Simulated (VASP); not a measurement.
# RaS (P6_3/mmc) in VASP: a series of runs

The runs below take RaS through single point, relaxation of shape and atoms at fixed volume, with PBEsol.

All numbers are computed with VASP 6.6.1; they aren't measurements. Logs are shortened: lines on timing, memory, paths and dates and some standing lists are left out, and cuts for length are marked.

## (1) The cell of the first run

Symmetry: P6_3/mmc, No. 194, hexagonal system. The conventional cell has a = 5.416 Å, b = 5.416 Å, c = 14.409 Å, α = 90.00°, β = 90.00°, γ = 120.00°. Within 4.1 Å of Ra (site symmetry -6m2) lie 3 S at 3.13 Å. S (site symmetry -6m2) has 3 Ra at 3.13 Å within 4.1 Å.

## (2) Single point, PBEsol

INCAR

```
PREC = Accurate
ENCUT = 520
EDIFF = 1E-6
ISMEAR = 0
SIGMA = 0.05
LREAL = False
LASPH = True
NELM = 100
ALGO = Normal
ISIF = 2
LWAVE = False
LCHARG = True
GGA = PS
LELF = True
LVHAR = True
NBANDS = 24
```

KPOINTS

```
regular mesh
0
Gamma
  4 4 2
```

POSCAR

```
RaS
1.0
    5.4163719475      0.0000000000      0.0000000000
   -2.7081859738      4.6907157029      0.0000000000
    0.0000000000      0.0000000000     14.4088182529
Ra S
2 2
Direct
    0.3333333333      0.6666666667      0.2500000000
    0.6666666667      0.3333333333      0.7500000000
    0.3333333333      0.6666666667      0.7500000000
    0.6666666667      0.3333333333      0.2500000000
```

Potentials or basis: VASP PAW PBE potentials, release 64 (Ra_sv, S).

Run with:

```
$ cat potpaw_PBE.64/Ra_sv/POTCAR potpaw_PBE.64/S/POTCAR > POTCAR
$ mpirun -np 1 vasp_std > vasp.out
```

OUTCAR:

```text
PREC = Accurate
   ENCUT = 520
   EDIFF = 1E-6
   ISMEAR = 0
   LREAL = False
   LASPH = True
   NELM = 100
   ISIF = 2
   GGA = PS

 ion  position               nearest neighbor table
   1  0.333  0.667  0.250-   4 3.13   4 3.13   4 3.13
   2  0.667  0.333  0.750-   3 3.13   3 3.13   3 3.13
   3  0.333  0.667  0.750-   2 3.13   2 3.13   2 3.13
   4  0.667  0.333  0.250-   1 3.13   1 3.13   1 3.13

  LATTYP: Found a hexagonal cell.
 ALAT       =     5.4163719475
 C/A-ratio  =     2.6602342661

  Lattice vectors:

 A1 = (   5.4163719475,   0.0000000000,   0.0000000000)
 A2 = (  -2.7081859738,   4.6907157029,   0.0000000000)
 A3 = (   0.0000000000,   0.0000000000,  14.4088182529)

Analysis of symmetry for initial positions (statically):
=====================================================================
 Subroutine PRICEL returns:
 Original cell was already a primitive cell.

 Routine SETGRP: Setting up the symmetry group for a
 hexagonal supercell.

 Subroutine GETGRP returns: Found 24 space group operations
 (whereof 12 operations were pure point group operations)
 out of a pool of 24 trial point group operations.

The static configuration has the point symmetry D_3d.
 The point group associated with its full space group is D_6h.

Analysis of symmetry for dynamics (positions and initial velocities):
=====================================================================
 Subroutine PRICEL returns:
 Original cell was already a primitive cell.

 Routine SETGRP: Setting up the symmetry group for a
 hexagonal supercell.

 Subroutine GETGRP returns: Found 24 space group operations
 (whereof 12 operations were pure point group operations)
 out of a pool of 24 trial point group operations.

The dynamic configuration has the point symmetry D_3d.
 The point group associated with its full space group is D_6h.

 Subroutine INISYM returns: Found 24 space group operations
 (whereof 12 operations are pure point group operations),
 and found     1 'primitive' translations

----------------------------------------------------------------------------------------

                                     Primitive cell

  volume of cell :     366.0800

  direct lattice vectors                    reciprocal lattice vectors
     5.416371948  0.000000000  0.000000000     0.184625430  0.106593542  0.000000000
    -2.708185974  4.690715703  0.000000000     0.000000000  0.213187083  0.000000000
     0.000000000  0.000000000 14.408818253     0.000000000  0.000000000  0.069401944

  length of vectors
     5.416371948  5.416371948 14.408818253     0.213187083  0.213187083  0.069401944

  position of ions in fractional coordinates (direct lattice)
     0.333333333  0.666666667  0.250000000
     0.666666667  0.333333333  0.750000000
     0.333333333  0.666666667  0.750000000
     0.666666667  0.333333333  0.250000000

  ion indices of the primitive-cell ions
   primitive index   ion index
                 1           1
                 2           2
                 3           3
                 4           4

----------------------------------------------------------------------------------------

 KPOINTS: regular mesh

Automatic generation of k-mesh.
 Grid dimensions read from file:
 generate k-points for:    4    4    2

 Generating k-lattice:

  Cartesian coordinates                     Fractional coordinates (reciprocal lattice)
     0.046156358  0.026648385  0.000000000     0.250000000  0.000000000  0.000000000
     0.000000000  0.053296771  0.000000000     0.000000000  0.250000000  0.000000000
     0.000000000  0.000000000  0.034700972     0.000000000  0.000000000  0.500000000

  Length of vectors
     0.053296771  0.053296771  0.034700972

  Shift w.r.t. Gamma in fractional coordinates (k-lattice)
     0.000000000  0.000000000  0.000000000

 Subroutine IBZKPT returns following result:
 ===========================================

 Found      8 irreducible k-points:

 Following reciprocal coordinates:
            Coordinates               Weight
  0.000000  0.000000  0.000000      1.000000
[... 47 lines left out ...]
[... 16 lines left out ...]
     23       3.4601      0.00000
     24       3.5284      0.00000

 k-point     2 :       0.2500    0.0000    0.0000
  band No.  band energies     occupation
      1     -30.5121      2.00000
      2     -30.5121      2.00000
      3     -12.5812      2.00000
      4     -12.5812      2.00000
      5     -12.4363      2.00000
      6     -12.4356      2.00000
[... 16 lines left out ...]
     23       3.3064      0.00000
     24       3.3408      0.00000

 k-point     3 :       0.5000    0.0000    0.0000
  band No.  band energies     occupation
      1     -30.5108      2.00000
      2     -30.5108      2.00000
      3     -12.8395      2.00000
      4     -12.8395      2.00000
      5     -12.4286      2.00000
      6     -12.4284      2.00000
[... 16 lines left out ...]
     23       2.9799      0.00000
     24       3.0872      0.00000

 k-point     4 :       0.2500    0.2500    0.0000
  band No.  band energies     occupation
      1     -30.5108      2.00000
      2     -30.5108      2.00000
      3     -12.8221      2.00000
      4     -12.8221      2.00000
      5     -12.4287      2.00000
      6     -12.4284      2.00000
[... 16 lines left out ...]
     23       3.3205      0.00000
     24       3.6246      0.00000

 k-point     5 :       0.0000    0.0000    0.5000
  band No.  band energies     occupation
      1     -30.5134      2.00000
      2     -30.5134      2.00000
      3     -12.4434      2.00000
      4     -12.4434      2.00000
      5     -12.1439      2.00000
      6     -12.1439      2.00000
[... 16 lines left out ...]
     23       3.4937      0.00000
     24       3.4937      0.00000

 k-point     6 :       0.2500    0.0000    0.5000
  band No.  band energies     occupation
      1     -30.5121      2.00000
      2     -30.5121      2.00000
      3     -12.5812      2.00000
      4     -12.5812      2.00000
      5     -12.4360      2.00000
      6     -12.4360      2.00000
[... 16 lines left out ...]
     23       3.2602      0.00000
     24       3.2602      0.00000

 k-point     7 :       0.5000    0.0000    0.5000
  band No.  band energies     occupation
      1     -30.5108      2.00000
      2     -30.5108      2.00000
      3     -12.8395      2.00000
      4     -12.8395      2.00000
      5     -12.4285      2.00000
      6     -12.4285      2.00000
[... 16 lines left out ...]
     23       3.0081      0.00000
     24       3.0081      0.00000

 k-point     8 :       0.2500    0.2500    0.5000
  band No.  band energies     occupation
      1     -30.5108      2.00000
      2     -30.5108      2.00000
      3     -12.8221      2.00000
      4     -12.8221      2.00000
      5     -12.4285      2.00000
      6     -12.4285      2.00000
[... 16 lines left out ...]
     23       3.5449      0.00000
     24       3.5449      0.00000

------------------------ aborting loop because EDIFF is reached ----------------------------------------

  FORCE on cell =-STRESS in cart. coord.  units (eV):
  Direction    XX          YY          ZZ          XY          YZ          ZX
  --------------------------------------------------------------------------------------
  -------------------------------------------------------------------------------------
  Total       -4.5375516     -4.5375516     -0.2286633      0.0000000      0.0000000      0.0000000
  in kB      -19.8589465    -19.8589465     -1.0007626      0.0000000      0.0000000      0.0000000
  external PRESSURE =     -13.5728852 kB  Pullay stress =       0.0000000 kB

 VOLUME and BASIS-vectors are now :
 -----------------------------------------------------------------------------
  energy-cutoff  :      520.00
  volume of cell :      366.08
      direct lattice vectors                 reciprocal lattice vectors
     5.416371948  0.000000000  0.000000000     0.184625430  0.106593542  0.000000000
    -2.708185974  4.690715703  0.000000000     0.000000000  0.213187083  0.000000000
     0.000000000  0.000000000 14.408818253     0.000000000  0.000000000  0.069401944

 POSITION                                       TOTAL-FORCE (eV/Angst)
 -----------------------------------------------------------------------------------
     -0.00000      3.12714      3.60220        -0.000000      0.000000      0.000000
      2.70819      1.56357     10.80661         0.000000      0.000000      0.000000
     -0.00000      3.12714     10.80661        -0.000000      0.000000      0.000000
      2.70819      1.56357      3.60220         0.000000     -0.000000      0.000000
 -----------------------------------------------------------------------------------
    total drift:                                0.000000     -0.000000      0.000000

  FREE ENERGIE OF THE ION-ELECTRON SYSTEM (eV)
  ---------------------------------------------------
  free  energy   TOTEN  =       -16.9848573885 eV

  energy  without entropy=      -16.9848573885  energy(sigma->0) =      -16.98485739
```

It took 70 s on 1 thread of AMD EPYC 9R45 (Zen 5), shared host; peak memory 0.42 GiB.

Results:

```yaml
Free_energy: -16.9849 eV
Pressure: -1.4 GPa
Band_gap_on_the_k_mesh: 1.88 eV (least direct gap 1.94 eV)
```

Stress tensor (GPa, compression positive):
```
-1.99  0.00  0.00
 0.00 -1.99  0.00
 0.00  0.00 -0.10
```

Caveat: the PAW data sets were made with another functional, which shifts forces and pressure a little; spin-orbit coupling is left out, which moves the levels of the heavy elements.

## (3) Single point, PBEsol

INCAR

```
ALGO = Normal
EDIFF = 1E-7
ENCUT = 520
GGA = PS
ISIF = 2
ISMEAR = 0
LASPH = True
LCHARG = False
LREAL = False
LWAVE = False
NBANDS = 24
NELM = 100
PREC = Accurate
SIGMA = 0.05
```

KPOINTS

```
k-points
0
Gamma
  6 6 2
```

POSCAR

```
RaS
1.0
    5.2050514022      0.0000000000      0.0000000000
   -2.6025257011      4.5077067423      0.0000000000
    0.0000000000      0.0000000000     15.6064424602
Ra S
2 2
Direct
    0.3333333333      0.6666666667      0.2500000000
    0.6666666667      0.3333333333      0.7500000000
    0.3333333333      0.6666666667      0.7500000000
    0.6666666667      0.3333333333      0.2500000000
```

Potentials or basis: VASP PAW PBE potentials, release 64 (Ra_sv, S).

Run with:

```
$ cat potpaw_PBE.64/Ra_sv/POTCAR potpaw_PBE.64/S/POTCAR > POTCAR
$ mpirun -np 1 vasp_std > vasp.out
```

Run time: 2.1 min. Hardware: 1 thread of AMD EPYC 9R45 (Zen 5), shared host; peak memory 0.48 GiB.

It converged, with:

```
Free energy            : -17.1558 eV
Pressure               : 0.0 GPa
Band gap on the k mesh : 1.72 eV (least direct gap 2.18 eV)
```

Stress tensor (GPa, compression positive):
```
 0.07  0.00  0.00
 0.00  0.07  0.00
 0.00  0.00 -0.04
```

Levels at points of the mesh, in eV from the valence-band top:
```csv
k point,band 12,band 13,band 14,band 15,band 16,band 17,band 18,band 19,band 20,band 21
"(0.00, 0.00, 0.00)",-1.07,-1.07,-1.07,-0.50,-0.46,1.72,2.30,3.26,3.92,4.27
"(0.50, 0.00, 0.00)",-1.18,-0.73,-0.73,-0.26,-0.26,3.26,3.41,3.76,3.79,3.85
"(0.00, 0.00, 0.50)",-1.07,-1.07,-1.07,-0.48,-0.48,1.94,1.94,3.74,3.74,4.50
"(0.50, 0.00, 0.50)",-1.18,-0.73,-0.73,-0.26,-0.26,3.37,3.37,3.69,3.69,4.02
```

Caveat: the PAW data sets were made with another functional, which shifts forces and pressure a little; spin-orbit coupling is left out, which moves the levels of the heavy elements. A k mesh can miss the band edges.

## (4) Relaxation of shape and atoms at fixed volume, PBEsol

INCAR

```
PREC     = Accurate       # precision mode
ENCUT    = 600            # plane-wave cutoff, eV
EDIFF    = 1E-7           # SCF threshold, eV
ISMEAR   = 0              # smearing method
SIGMA    = 0.05           # smearing width, eV
LREAL    = False          # projectors in reciprocal space
LASPH    = True           # aspherical terms in the spheres
NELM     = 100            # most SCF steps
ALGO     = Normal         # electronic algorithm
ISIF     = 4              # what is computed and relaxed
LWAVE    = False          # write WAVECAR
LCHARG   = False          # write CHGCAR
GGA      = PS             # functional
IBRION   = 2              # ionic algorithm
NSW      = 60             # ionic steps
EDIFFG   = -0.01          # ionic threshold
```

KPOINTS

```
Automatic mesh
0
Gamma
  6 6 2
```

POSCAR is that of step 3.

Run with:

```
$ cat potpaw_PBE.64/Ra_sv/POTCAR potpaw_PBE.64/S/POTCAR > POTCAR
$ mpirun -np 1 vasp_std > vasp.out
```

It took 3.9 min on 1 thread of AMD EPYC 9R45 (Zen 5), shared host; peak memory 0.59 GiB.

The run converged. Its results:

```yaml
Free_energy: -17.1559 eV
Energy_gained_by_relaxing: 0.1 meV/atom
Ionic_steps: 3
Pressure_after_relaxing: -0.1 GPa
Band_gap_on_the_k_mesh: 1.72 eV (least direct gap 2.17 eV)
```

Step by step:
```csv
step,energy change (eV),largest force (eV/Å),pressure (GPa),volume (Å³)
1,0.0000,0.0000,0.03,366.17
2,-0.0004,0.0000,-0.01,366.17
3,-0.0005,0.0000,-0.05,366.17
```

Final structure:
```
Ra S
1.0
     5.21588    0.00000    0.00000
    -2.60794    4.51708    0.00000
     0.00000    0.00000   15.54172
Ra S
2 2
Direct
  0.33333 0.66667 0.25000
  0.66667 0.33333 0.75000
  0.33333 0.66667 0.75000
  0.66667 0.33333 0.25000
```

Levels at points of the mesh, in eV from the valence-band top:
| k point | band 13 | band 14 | band 15 | band 16 | band 17 | band 18 | band 19 | band 20 |
| --- | --- | --- | --- | --- | --- | --- | --- | --- |
| (0.00, 0.00, 0.00) | -1.05 | -1.05 | -0.49 | -0.45 | 1.72 | 2.32 | 3.27 | 3.93 |
| (0.50, 0.00, 0.00) | -0.71 | -0.71 | -0.25 | -0.25 | 3.26 | 3.42 | 3.77 | 3.80 |
| (0.00, 0.00, 0.50) | -1.05 | -1.05 | -0.47 | -0.47 | 1.95 | 1.95 | 3.75 | 3.75 |
| (0.50, 0.00, 0.50) | -0.71 | -0.71 | -0.25 | -0.25 | 3.38 | 3.38 | 3.69 | 3.69 |

Caveat: the relaxation moved the vacuum too, so the length across it says nothing of the material; the PAW data sets were made with another functional, which shifts forces and pressure a little; spin-orbit coupling is left out, which moves the levels of the heavy elements. A k mesh can miss the band edges.

## (5) Single point, PBEsol

INCAR

```
SYSTEM = RaS
ALGO = Normal
EDIFF = 1E-7
ENCUT = 520
GGA = PS
ISIF = 2
ISMEAR = 0
LASPH = .TRUE.
LCHARG = .FALSE.
LREAL = .FALSE.
LWAVE = .FALSE.
NBANDS = 24
NELM = 100
PREC = Accurate
SIGMA = 0.05
```

KPOINTS

```
k-points
0
G
  6 6 2
  0 0 0
```

POSCAR is that of step 4.

Run with:

```
$ cat potpaw_PBE.64/Ra_sv/POTCAR potpaw_PBE.64/S/POTCAR > POTCAR
$ mpirun -np 1 vasp_std > vasp.out
```

It took 2.1 min on 1 thread of AMD EPYC 9R45 (Zen 5), shared host; peak memory 0.48 GiB.

It converged, with:

```
Free energy            : -17.1558 eV
Pressure               : 0.0 GPa
Band gap on the k mesh : 1.72 eV (least direct gap 2.18 eV)
```

Stress tensor (GPa, compression positive):
```
 0.07  0.00  0.00
 0.00  0.07  0.00
 0.00  0.00 -0.04
```

Levels at points of the mesh, in eV from the valence-band top:
```
           k point  band 13  band 14  band 15  band 16  band 17  band 18  band 19  band 20
(0.00, 0.00, 0.00)    -1.07    -1.07    -0.50    -0.46     1.72     2.30     3.26     3.92
(0.50, 0.00, 0.00)    -0.73    -0.73    -0.26    -0.26     3.26     3.41     3.76     3.79
(0.00, 0.00, 0.50)    -1.07    -1.07    -0.48    -0.48     1.94     1.94     3.74     3.74
(0.50, 0.00, 0.50)    -0.73    -0.73    -0.26    -0.26     3.37     3.37     3.69     3.69
```

Caveat: the PAW data sets were made with another functional, which shifts forces and pressure a little; spin-orbit coupling is left out, which moves the levels of the heavy elements. A k mesh can miss the band edges.

## (6) Single point, PBEsol (87.88 Å³/atom)

This run uses another cell than the first one.

INCAR

```
SYSTEM = RaS
PREC     = Accurate       ! precision mode
ENCUT    = 520            ! plane-wave cutoff, eV
EDIFF    = 1E-6           ! SCF threshold, eV
ISMEAR   = 0              ! smearing method
SIGMA    = 0.05           ! smearing width, eV
LREAL    = .False.        ! projectors in reciprocal space
LASPH    = .True.         ! aspherical terms in the spheres
NELM     = 100            ! most SCF steps
ALGO     = Normal         ! electronic algorithm
ISIF     = 2              ! what is computed and relaxed
LWAVE    = .False.        ! write WAVECAR
LCHARG   = .False.        ! write CHGCAR
GGA      = PS             ! functional
NBANDS   = 24             ! bands
```

KPOINTS

```
Automatic mesh
0
Gamma
  6 6 2
  0 0 0
```

POSCAR

```
RaS
1.0
    5.2156172174      0.0000000000      0.0000000000
   -2.6078086087      4.5168570067      0.0000000000
    0.0000000000      0.0000000000     14.9215443248
Ra S
2 2
Direct
    0.3333333333      0.6666666667      0.2500000000
    0.6666666667      0.3333333333      0.7500000000
    0.3333333333      0.6666666667      0.7500000000
    0.6666666667      0.3333333333      0.2500000000
```

Potentials or basis: VASP PAW PBE potentials, release 64 (Ra_sv, S).

Run with:

```
$ cat potpaw_PBE.64/Ra_sv/POTCAR potpaw_PBE.64/S/POTCAR > POTCAR
$ mpirun -np 1 vasp_std > vasp.out
```

Wall time 98 s (1 thread of AMD EPYC 9R45 (Zen 5), shared host); peak memory 0.45 GiB.

The run converged. Its results:

| Property | Result |
| --- | --- |
| Free energy | -17.1603 eV |
| Pressure | 0.0 GPa |
| Band gap on the k mesh | 1.69 eV (least direct gap 2.13 eV) |

Levels at points of the mesh, in eV from the valence-band top:
```tsv
k point	band 12	band 13	band 14	band 15	band 16	band 17	band 18	band 19	band 20	band 21
(0.00, 0.00, 0.00)	-1.05	-1.05	-1.05	-0.50	-0.44	1.69	2.39	3.32	3.95	4.32
(0.50, 0.00, 0.00)	-1.16	-0.72	-0.71	-0.25	-0.25	3.23	3.41	3.77	3.78	3.89
(0.00, 0.00, 0.50)	-1.05	-1.05	-1.05	-0.47	-0.47	1.95	1.95	3.80	3.80	4.64
(0.50, 0.00, 0.50)	-1.16	-0.71	-0.71	-0.25	-0.25	3.38	3.38	3.68	3.68	4.04
```

Caveat: the PAW data sets were made with another functional, which shifts forces and pressure a little; spin-orbit coupling is left out, which moves the levels of the heavy elements.

## (7) Summary

```tsv
task	cell	k mesh	cutoff (eV)	gap on the mesh (eV)	pressure (GPa)
single point	a = 5.416, b = 5.416, c = 14.409 Å, angles 90.0, 90.0, 120.0°, 4 atoms	4 × 4 × 2	520	1.88	-1.4
single point	a = 5.205, b = 5.205, c = 15.606 Å, angles 90.0, 90.0, 120.0°, 4 atoms	6 × 6 × 2	520	1.72	0.0
relaxation of shape and atoms at fixed volume	relaxed from a = 5.205, b = 5.205, c = 15.606 Å, angles 90.0, 90.0, 120.0°, 4 atoms	6 × 6 × 2	600	1.72	-0.1
single point	a = 5.216, b = 5.216, c = 14.922 Å, angles 90.0, 90.0, 120.0°, 4 atoms	6 × 6 × 2	520	1.69	0.0
```

Alike in all rows: level PBEsol; potentials or basis VASP PAW PBE potentials, release 64 (Ra_sv, S); no spin polarisation; smearing gaussian 0.05 eV.

Caveats: the PAW data sets were made with another functional, which shifts forces and pressure a little; spin-orbit coupling is left out, which moves the levels of the heavy elements; the relaxation moved the vacuum too, so the length across it says nothing of the material (at least some runs).

Absolute energies hang on the potentials; compare differences alone.
